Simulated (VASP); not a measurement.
Input of a VASP 6.6.1 run:

Contents of POSCAR:

```
Cr
1.0
    4.2056408807      0.0000000000      0.0000000000
   -2.1028204403      3.6421918419      0.0000000000
    0.0000000000      0.0000000000      2.2692406738
Cr
3
Direct
    0.0000000000      1.0000000000      0.0000000000
    0.3333333333      0.6666666667      0.5000000000
    0.6666666667      0.3333333333      0.5000000000
```

The input INCAR.step1:

```
ALGO = Normal
EDIFF = 1E-4
ENCUT = 520
GGA = PE
ISMEAR = -1
LASPH = True
LCHARG = False
LREAL = False
LWAVE = True
NBANDS = 25
NELM = 60
PREC = Accurate
SIGMA = 0.1
```

The input INCAR.step2:

```
ALGO = Normal
EDIFF = 1E-7
ENCUT = 520
ISIF = 2
ISMEAR = -1
ISTART = 1
LASPH = True
LCHARG = True
LELF = True
LMIXTAU = True
LREAL = False
LVHAR = True
LWAVE = False
METAGGA = R2SCAN
NBANDS = 25
NELM = 60
PREC = Accurate
SIGMA = 0.1
```

KPOINTS

```
k-points
0
Gamma
  10 10 15
```

Potentials or basis: VASP PAW PBE potentials, release 64 (Cr_pv).

Launch:

```console
$ cat potpaw_PBE.64/Cr_pv/POTCAR > POTCAR
$ cp INCAR.step1 INCAR
$ mpirun -np 1 vasp_std > vasp.out
$ cp INCAR.step2 INCAR
$ mpirun -np 1 vasp_std > vasp.out
```

Q: Predict the pressure.

A: 1.0 GPa.

Q: Predict the band gap on the k mesh.

A: Zero (bands 18 and 19 overlap by 0.59 eV).

Stress tensor (GPa, compression positive):
```
0.49 0.00 0.00
0.00 0.49 0.00
0.00 0.00 1.93
```

Caveat: the PAW data sets were made with another functional, which shifts forces and pressure a little; the run has no spin polarisation. Spin polarisation is off, so any magnetic state and its effect on volume and gap are missing.

Cost: the r2SCAN single point behind this (3 atoms in its input) needed 2.5 min (wall time) on one MPI rank of Intel Xeon 6975P-C (Granite Rapids). The host was shared, so the time is rough.
